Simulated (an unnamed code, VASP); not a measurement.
## One calculation of CdHgSe2, two programs

INCAR

```
SYSTEM = CdHgSe2
ALGO = Normal
EDIFF = 1E-7
ENCUT = 520
GGA = CA
ISIF = 2
ISMEAR = -5
LASPH = .TRUE.
LCHARG = .FALSE.
LREAL = .FALSE.
LWAVE = .FALSE.
NBANDS = 26
NELM = 100
PREC = Accurate
SIGMA = 0.1
```

KPOINTS

```
k-points
0
G
  12 12 12
  0 0 0
```

POSCAR

```
CdHgSe2
1.0
    2.1354065969      1.2328775736      6.9591372340
   -2.1354065969      1.2328775736      6.9591372340
    0.0000000000     -2.4657551471      6.9591372340
Cd Hg Se
1 1 2
Direct
    0.5005195594      0.5005195594      0.5005195594
    0.9997806191      0.9997806191      0.9997806191
    0.8740717124      0.8740717124      0.8740717124
    0.3756281092      0.3756281092      0.3756281092
```

Input for the unnamed code:

```yaml
crystal:
  lattice:
    - [2.1354065969, 1.2328775736, 6.959137234]
    - [-2.1354065969, 1.2328775736, 6.959137234]
    - [0.0, -2.4657551471, 6.959137234]
  atoms:
    - { symbol: Cd, position: [0.5005195594, 0.5005195594, 0.5005195594] }
    - { symbol: Hg, position: [0.9997806191, 0.9997806191, 0.9997806191] }
    - { symbol: Se, position: [0.8740717124, 0.8740717124, 0.8740717124] }
    - { symbol: Se, position: [0.3756281092, 0.3756281092, 0.3756281092] }
basis:
  ecutwfc: 420
kpoints:
  mp_grid: { grid: [12, 12, 12] }
hamiltonian:
  xc: lda
scf:
  occupations: { method: tetrahedron_uncorrected }
  eigensolver: { kind: davidson }
output:
  forces: true
  eigenvalues: true
  stress: true
```

Alike in both runs: task single point; functional LDA; k mesh 12 × 12 × 12; no spin polarisation.

|  | VASP | unnamed code |
| --- | --- | --- |
| version | VASP 6.6.1 | unnamed code |
| potentials or method | VASP PAW LDA potentials, release 64 (Cd, Hg, Se), cutoff 520 eV | scalar-relativistic, plane waves, PAW |
| occupations | tetrahedron | tetrahedron-uncorrected |
| valence electrons in the cell | 36 | 72 |

```tsv
	VASP	unnamed code	unnamed code less VASP
gap on the k mesh at the Fermi level (eV)	none	none	-
pressure (GPa)	0.5	0.0	-0.50
rms of the force components (eV/Å)	0.006	0.002	-0.0038
```

LDA's correlation is that of Perdew and Zunger in VASP and of Perdew and Wang (1992) in the unnamed code. Atom by atom the forces differ by 0.004 eV/Å (rms over components). A gap of «none» marks a metal or a gap that the smearing closes. VASP's potentials hold 36 valence electrons a cell and the unnamed code's 72, so a difference there can come from the potentials and not from the codes. The unnamed code's warnings: band table not solved further.

Neither program's run includes spin-orbit coupling.

Run times:

|  | unnamed code | VASP |
| --- | --- | --- |
| wall time | 80 s | not given |
| run on | 1 thread | 1 core |
| processor | not recorded | Intel Xeon 6975P-C (Granite Rapids) |
| launch command | `dft run input.yaml --threads 1 --pin off --max-ram 2560MiB --backend cpu --events-out ev --progress --plain --runs-dir out` | `mpirun -np 1 vasp_std > vasp.out` |

Each time is that of a single run on a shared host, so it is rough. A run may also have computed things that aren't shown. The unnamed code was a development build.
